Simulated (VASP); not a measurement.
# Ag2Cl3 (P-3m1) in VASP: a series of runs

Ag2Cl3 is run at these levels: PBE; tasks: single point, relaxation of cell and atoms.

All numbers are computed with VASP 6.6.1; they aren't measurements. Logs are shortened: lines on timing, memory, paths and dates and some standing lists are left out, and cuts for length are marked.

## Step 1: The cell of the first run

It takes space group P-3m1 (No. 164, trigonal). Conventional cell: a = 3.983 Å, b = 3.983 Å, c = 9.172 Å, α = 90.00°, β = 90.00°, γ = 120.00°. Within 3.4 Å of Ag (site symmetry 3m) lie 6 Cl at 2.57 to 2.85 Å. Cl (site symmetry -3m) has 6 Ag at 2.85 Å and 6 Cl at 3.65 Å within 3.8 Å. Within 3.4 Å of Cl (site symmetry 3m) lie 3 Ag at 2.57 Å.

## Step 2: Single point, PBE

File INCAR:

```
ALGO = Normal
EDIFF = 1E-6
ENCUT = 520
GGA = PE
ISIF = 2
ISMEAR = 0
LASPH = T
LCHARG = F
LREAL = F
LWAVE = F
NBANDS = 30
NELM = 100
PREC = Accurate
SIGMA = 0.1
```

File KPOINTS:

```
k-points
0
Gamma
  6 6 4
```

File POSCAR:

```
Ag2Cl3
1.0
    3.9831126509      0.0000000000      0.0000000000
   -1.9915563254      3.4494767419      0.0000000000
    0.0000000000      0.0000000000      9.1717842755
Ag Cl
2 3
Direct
    0.3333333333      0.6666666667      0.1831034424
    0.6666666667      0.3333333333      0.8168965576
    0.0000000000      0.0000000000      0.0000000000
    0.3333333333      0.6666666667      0.6908615303
    0.6666666667      0.3333333333      0.3091384697
```

Potentials or basis: VASP PAW PBE potentials, release 64 (Ag, Cl).

Command:

```bash
$ cat potpaw_PBE.64/Ag/POTCAR potpaw_PBE.64/Cl/POTCAR > POTCAR
$ mpirun -np 1 vasp_std > vasp.out
```

OUTCAR:

```text
EDIFF = 1E-6
   ENCUT = 520
   GGA = PE
   ISIF = 2
   ISMEAR = 0
   LASPH = T
   LREAL = F
   NELM = 100
   PREC = Accurate

 ion  position               nearest neighbor table
   1  0.333  0.667  0.183-   5 2.57   5 2.57   5 2.57   3 2.85   3 2.85   3 2.85
   2  0.667  0.333  0.817-   4 2.57   4 2.57   4 2.57   3 2.85   3 2.85   3 2.85
   3  0.000  0.000  0.000-   1 2.85   2 2.85   2 2.85   1 2.85   2 2.85   1 2.85
   4  0.333  0.667  0.691-   2 2.57   2 2.57   2 2.57
   5  0.667  0.333  0.309-   1 2.57   1 2.57   1 2.57

  LATTYP: Found a hexagonal cell.
 ALAT       =     3.9831126509
 C/A-ratio  =     2.3026675566

  Lattice vectors:

 A1 = (   3.9831126509,   0.0000000000,   0.0000000000)
 A2 = (  -1.9915563254,   3.4494767419,   0.0000000000)
 A3 = (   0.0000000000,   0.0000000000,   9.1717842755)

Analysis of symmetry for initial positions (statically):
=====================================================================
 Subroutine PRICEL returns:
 Original cell was already a primitive cell.

 Routine SETGRP: Setting up the symmetry group for a
 hexagonal supercell.

 Subroutine GETGRP returns: Found 12 space group operations
 (whereof 12 operations were pure point group operations)
 out of a pool of 24 trial point group operations.

The static configuration has the point symmetry D_3d.

Analysis of symmetry for dynamics (positions and initial velocities):
=====================================================================
 Subroutine PRICEL returns:
 Original cell was already a primitive cell.

 Routine SETGRP: Setting up the symmetry group for a
 hexagonal supercell.

 Subroutine GETGRP returns: Found 12 space group operations
 (whereof 12 operations were pure point group operations)
 out of a pool of 24 trial point group operations.

The dynamic configuration has the point symmetry D_3d.

 Subroutine INISYM returns: Found 12 space group operations
 (whereof 12 operations are pure point group operations),
 and found     1 'primitive' translations

----------------------------------------------------------------------------------------

                                     Primitive cell

  volume of cell :     126.0171

  direct lattice vectors                    reciprocal lattice vectors
     3.983112651  0.000000000  0.000000000     0.251059934  0.144949521  0.000000000
    -1.991556325  3.449476742  0.000000000     0.000000000  0.289899041  0.000000000
     0.000000000  0.000000000  9.171784276     0.000000000  0.000000000  0.109030039

  length of vectors
     3.983112651  3.983112651  9.171784276     0.289899041  0.289899041  0.109030039

  position of ions in fractional coordinates (direct lattice)
     0.333333333  0.666666667  0.183103442
     0.666666667  0.333333333  0.816896558
     0.000000000  0.000000000  0.000000000
     0.333333333  0.666666667  0.690861530
     0.666666667  0.333333333  0.309138470

  ion indices of the primitive-cell ions
   primitive index   ion index
                 1           1
                 2           2
                 3           3
                 4           4
                 5           5

----------------------------------------------------------------------------------------

 KPOINTS: k-points

Automatic generation of k-mesh.
 Grid dimensions read from file:
 generate k-points for:    6    6    4

 Generating k-lattice:

  Cartesian coordinates                     Fractional coordinates (reciprocal lattice)
     0.041843322  0.024158253  0.000000000     0.166666667  0.000000000  0.000000000
     0.000000000  0.048316507  0.000000000     0.000000000  0.166666667  0.000000000
     0.000000000  0.000000000  0.027257510     0.000000000  0.000000000  0.250000000

  Length of vectors
     0.048316507  0.048316507  0.027257510

  Shift w.r.t. Gamma in fractional coordinates (k-lattice)
     0.000000000  0.000000000  0.000000000

 Subroutine IBZKPT returns following result:
 ===========================================

 Found     24 irreducible k-points:

 Following reciprocal coordinates:
            Coordinates               Weight
  0.000000  0.000000  0.000000      1.000000
  0.166667 -0.000000  0.000000      6.000000
  0.333333 -0.000000  0.000000      6.000000
  0.500000 -0.000000  0.000000      3.000000
  0.166667  0.166667  0.000000      6.000000
  0.333333  0.166667  0.000000     12.000000
[... 16 lines left out ...]
  0.333333  0.166667  0.500000     12.000000
  0.333333  0.333333  0.500000      2.000000
   k-points           NKPTS =     24   k-points in BZ     NKDIM =     24   number of bands    NBANDS=     30
   number of dos      NEDOS =    301   number of ions     NIONS =      5
   total plane-waves  NPLWV =  63000
   dimension x,y,z NGX =    30 NGY =   30 NGZ =   70
   dimension x,y,z NGXF=    60 NGYF=   60 NGZF=  140
   ions per type =               2   3
   NGX,Y,Z   is equivalent  to a cutoff of  12.52, 12.52, 12.69 a.u.
   NGXF,Y,Z  is equivalent  to a cutoff of  25.04, 25.04, 25.38 a.u.
 SYSTEM =  unknown system
   PREC   = accura    normal or accurate (medium, high low for compatibility)
   ISTART =      0    job   : 0-new  1-cont  2-samecut
   ICHARG =      2    charge: 1-file 2-atom 10-const
   ISPIN  =      1    spin polarized calculation?
   LNONCOLLINEAR =      F non collinear calculations
   LSORBIT =      F    spin-orbit coupling
   LASPH  =      T    aspherical Exc in radial PAW
   ENCUT  =  520.0 eV  38.22 Ry    6.18 a.u.   7.41  7.41 17.05*2*pi/ulx,y,z
   NELM   =    100;   NELMIN=  2; NELMDL= -5     # of ELM steps
   EDIFF  = 0.1E-05   stopping-criterion for ELM
   LREAL  =      F    real-space projection
   EDIFFG = 0.1E-04   stopping-criterion for IOM
   NSW    =      0    number of steps for IOM
   IBRION =     -1    ionic relax: 0-MD 1-quasi-New 2-CG
   NFREE  =      0    steps in history (QN), initial steepest desc. (CG)
   ISIF   =      2    stress and relaxation
   ISYM   =      2    0-nonsym 1-usesym 2-fastsym
   POTIM  = 0.5000    time-step for ionic-motion
   TEBEG  =    0.0;   TEEND  =   0.0 temperature during run
   PSTRESS=    0.0 pullay stress
   NELECT =      43.0000    total number of electrons
   NUPDOWN=      -1.0000    fix difference up-down
   EMIN   =  10.00;   EMAX   =-10.00  energy-range for DOS
   EFERMI =   0.00;   METHOD = LEGACY
   ISMEAR =     0;   SIGMA  =   0.10  broadening in eV -4-tet -1-fermi 0-gaus
   EFERMI_NEDOS =   21; number of points for ismear=-14 and -15
   IALGO  =     38    algorithm
   IMIX   =      4    mixing-type and parameters
     AMIX     =   0.40;   BMIX     =  1.00
     AMIX_MAG =   1.60;   BMIX_MAG =  1.00
  volume/ion in A,a.u.               =      25.20       170.08
  Fermi-wavevector in a.u.,A,eV,Ry     =   1.143987  2.161822 17.806031  1.308706
  Thomas-Fermi vector in A             =   2.280680
   LORBIT       =      0    0 simple, 1 ext, 2 COOP (PROOUT), +10 PAW based schemes
   GGA     = PE    functional components
   LHFCALC =     F    Hartree Fock is set to
   AEXX    =    0.0000 exact exchange contribution
   IVDW    =     0    specifies the selected vdW correction
   LEPSILON=     F    determine dielectric tensor
   LRPA    =     F    only Hartree local field effects (RPA)
 non-spin polarized calculation
 Gauss-broadening in eV      SIGMA  =   0.10
  energy-cutoff  :      520.00
  volume of cell :      126.02
 maximum number of plane-waves:      3419
 NGX is ok and might be reduce to    30
   NGX = 15   NGY = 15   NGZ = 35

 number of electron      42.9999988 magnetization

 Free energy of the ion-electron system (eV)
  ---------------------------------------------------
  ext. energy  EPLUGINS =         0.00000000
  ---------------------------------------------------
  free energy    TOTEN  =       -12.78932347 eV

  energy without entropy =      -12.76353146  energy(sigma->0) =      -12.77642746

 E-fermi :   1.5001     XC(G=0):  -8.7934

 val. band max:        1.4648224053   @ k =   0.3333   0.3333   0.5000
 cond. band min:       1.5008004971   @ k =   0.3333   0.3333   0.2500
 fundamental gap:      0.0359780918
 Fermi energy:         1.5001064636

 k-point     1 :       0.0000    0.0000    0.0000
  band No.  band energies     occupation
      1     -13.1880      2.00000
      2     -12.5661      2.00000
      3     -12.4808      2.00000
      4      -2.7321      2.00000
      5      -2.5809      2.00000
      6      -2.5809      2.00000
[... 22 lines left out ...]
     29      10.5846      0.00000
     30      11.4754      0.00000

 k-point     2 :       0.1667   -0.0000    0.0000
  band No.  band energies     occupation
      1     -13.1091      2.00000
      2     -12.5220      2.00000
      3     -12.4680      2.00000
      4      -2.8154      2.00000
      5      -2.5475      2.00000
      6      -2.4989      2.00000
[... 22 lines left out ...]
     29      10.7470      0.00000
     30      10.9556      0.00000

 k-point     3 :       0.3333   -0.0000    0.0000
  band No.  band energies     occupation
      1     -12.9470      2.00000
      2     -12.4368      2.00000
      3     -12.4340      2.00000
      4      -2.8372      2.00000
      5      -2.6148      2.00000
      6      -2.3742      2.00000
[... 22 lines left out ...]
     29      10.7179      0.00000
     30      10.8838      0.00000

 k-point     4 :       0.5000   -0.0000    0.0000
  band No.  band energies     occupation
      1     -12.8653      2.00000
      2     -12.4141      2.00000
      3     -12.3923      2.00000
      4      -3.0771      2.00000
      5      -2.4002      2.00000
      6      -2.3603      2.00000
[... 616 lines left out ...]
     29      10.8955      0.00000
     30      11.0674      0.00000

 k-point    23 :       0.3333    0.1667    0.5000
  band No.  band energies     occupation
      1     -12.8701      2.00000
      2     -12.4131      2.00000
      3     -12.3888      2.00000
      4      -2.8879      2.00000
      5      -2.5139      2.00000
      6      -2.3440      2.00000
[... 22 lines left out ...]
     29      10.8257      0.00000
     30      11.0038      0.00000

 k-point    24 :       0.3333    0.3333    0.5000
  band No.  band energies     occupation
      1     -12.8372      2.00000
      2     -12.3804      2.00000
      3     -12.3804      2.00000
      4      -2.6138      2.00000
      5      -2.6138      2.00000
      6      -2.3347      2.00000
[... 22 lines left out ...]
     29      10.7820      0.00000
     30      10.7820      0.00000

------------------------ aborting loop because EDIFF is reached ----------------------------------------

  FORCE on cell =-STRESS in cart. coord.  units (eV):
  Direction    XX          YY          ZZ          XY          YZ          ZX
  --------------------------------------------------------------------------------------
  -------------------------------------------------------------------------------------
  Total       -0.0761676     -0.0761676     -0.0133074     -0.0000000      0.0000000      0.0000000
  in kB       -0.9683923     -0.9683923     -0.1691892     -0.0000000      0.0000000      0.0000000
  external PRESSURE =      -0.7019913 kB  Pullay stress =       0.0000000 kB

 VOLUME and BASIS-vectors are now :
 -----------------------------------------------------------------------------
  energy-cutoff  :      520.00
  volume of cell :      126.02
      direct lattice vectors                 reciprocal lattice vectors
     3.983112651  0.000000000  0.000000000     0.251059934  0.144949521  0.000000000
    -1.991556325  3.449476742  0.000000000     0.000000000  0.289899041  0.000000000
     0.000000000  0.000000000  9.171784276     0.000000000  0.000000000  0.109030039

 POSITION                                       TOTAL-FORCE (eV/Angst)
 -----------------------------------------------------------------------------------
     -0.00000      2.29965      1.67939         0.000000      0.000000      0.010191
      1.99156      1.14983      7.49240        -0.000000      0.000000     -0.010191
      0.00000      0.00000      0.00000        -0.000000      0.000000      0.000000
     -0.00000      2.29965      6.33643         0.000000     -0.000000      0.021526
      1.99156      1.14983      2.83535        -0.000000      0.000000     -0.021526
 -----------------------------------------------------------------------------------
    total drift:                               -0.000000      0.000000     -0.000000

  FREE ENERGIE OF THE ION-ELECTRON SYSTEM (eV)
  ---------------------------------------------------
  free  energy   TOTEN  =       -12.7893234679 eV

  energy  without entropy=      -12.7635314593  energy(sigma->0) =      -12.77642746
```

Wall time 1.8 min (1 thread of Intel Xeon 8259CL, shared host); peak memory 0.28 GiB.

Results:

```yaml
Free_energy: -12.7893 eV
Pressure: -0.1 GPa
Largest_force: 0.022 eV/Å
Band_gap_on_the_k_mesh: zero (an odd number of electrons rules out a gap without spin polarisation)
```

Forces in eV/Å, atoms in the order of the input:
```
Ag   0.000  0.000  0.010
Ag   0.000  0.000 -0.010
Cl   0.000  0.000  0.000
Cl   0.000  0.000  0.022
Cl   0.000  0.000 -0.022
```

Caveat: this functional lacks dispersion, which binds the layers, so the pressure and a relaxed spacing across them are unreliable; an odd number of electrons without spin polarisation forces a metal; a magnetic or distorted state may lie lower.

## Step 3: Relaxation of cell and atoms, PBE

This run uses another cell than the first one, of 22.71 Å³/atom.

File INCAR:

```
SYSTEM = Ag2Cl3
PREC = Accurate
ENCUT = 600
EDIFF = 1E-7
ISMEAR = 0
SIGMA = 0.1
LREAL = .FALSE.
LASPH = .TRUE.
NELM = 60
ALGO = Normal
ISIF = 3
LWAVE = .FALSE.
LCHARG = .FALSE.
GGA = PE
IBRION = 2
NSW = 90
EDIFFG = -0.04
```

File KPOINTS:

```
Automatic mesh
0
G
  6 6 4
  0 0 0
```

File POSCAR:

```
Ag2Cl3
1.0
    4.3845124857      0.0000000000      0.0000000000
   -2.1922562428      3.7970991958      0.0000000000
    0.0000000000      0.0000000000      6.8215892226
Ag Cl
2 3
Direct
    0.3333333333      0.6666666667      0.2450000000
    0.6666666667      0.3333333333      0.7550000000
    0.0000000000      0.0000000000      0.0000000000
    0.3333333333      0.6666666667      0.6450000000
    0.6666666667      0.3333333333      0.3550000000
```

Potentials or basis: VASP PAW PBE potentials, release 64 (Ag, Cl).

Command:

```bash
$ cat potpaw_PBE.64/Ag/POTCAR potpaw_PBE.64/Cl/POTCAR > POTCAR
$ mpirun -np 1 vasp_std > vasp.out
```

Run time: 17 min. Hardware: 1 thread of Intel Xeon 8259CL, shared host; peak memory 0.3 GiB.

Results (log left out):

```
Free energy                           : -12.7716 eV
Relaxed volume                        : 24.70 Å³/atom
Relaxed cell                          : a = 3.984 Å, b = 3.984 Å, c = 8.985 Å, α = 90.00°, β = 90.00°, γ = 120.00°
Space group after relaxing (to 0.1 Å) : P-3m1 (No. 164)
Energy gained by relaxing             : 136.3 meV/atom
Ionic steps                           : 13
Pressure after relaxing               : 0.0 GPa
Largest force after relaxing          : 0.028 eV/Å
Band gap on the k mesh                : zero (an odd number of electrons rules out a gap without spin polarisation)
```

Forces on the atoms (eV/Å):
```
Ag   0.000  0.000 -0.028
Ag   0.000  0.000  0.028
Cl   0.000  0.000  0.000
Cl   0.000  0.000  0.024
Cl   0.000  0.000 -0.024
```

The path:
```
step  energy change (eV)  largest force (eV/Å)  pressure (GPa)  volume (Å³)
   1              0.0000                0.6352            0.77       113.57
   2             -0.0998                0.5021           -0.12       115.34
   3             -0.2990                0.2994           -1.52       120.43
   4             -0.4326                0.4433           -1.39       129.62
   5             -0.4882                0.6550            2.26       121.11
   6             -0.5031                0.5818            0.98       123.63
   7             -0.6039                0.4396            0.73       123.41
   8             -0.6775                0.1132            0.27       122.98
   9             -0.6794                0.0284            0.17       122.86
  10             -0.6795                0.0400            0.19       122.88
  11             -0.6806                0.0491           -0.21       124.02
  12             -0.6807                0.0414           -0.12       123.76
  13             -0.6816                0.0284           -0.04       123.52
```

Final structure:
```cif
data_structure
_symmetry_space_group_name_H-M 'P 1'
_symmetry_Int_Tables_number 1
_cell_length_a 3.9841
_cell_length_b 3.9841
_cell_length_c 8.9853
_cell_angle_alpha 90.000
_cell_angle_beta 90.000
_cell_angle_gamma 120.000
_cell_volume 123.52
loop_
_atom_site_label
_atom_site_type_symbol
_atom_site_fract_x
_atom_site_fract_y
_atom_site_fract_z
_atom_site_occupancy
Ag1 Ag 0.33333 0.66667 0.18839 1
Ag2 Ag 0.66667 0.33333 0.81161 1
Cl1 Cl 0.00000 0.00000 0.00000 1
Cl2 Cl 0.33333 0.66667 0.68402 1
Cl3 Cl 0.66667 0.33333 0.31598 1
```

Levels at points of the mesh, in eV from the Fermi level:
```tsv
k point	band 19	band 20	band 21	band 22	band 23	band 24
(0.00, 0.00, 0.00)	-0.20	-0.20	0.23	0.23	2.75	4.98
(0.50, 0.00, 0.00)	-1.07	-0.69	-0.20	0.04	3.99	6.01
(0.00, 0.00, 0.50)	-0.15	-0.15	0.20	0.20	3.26	4.40
(0.50, 0.00, 0.50)	-1.12	-0.77	-0.09	0.10	4.14	5.80
```

Caveat: a cell axis changed by over 15 % at a fixed basis, so the end point is rough; an odd number of electrons without spin polarisation forces a metal; a magnetic or distorted state may lie lower.
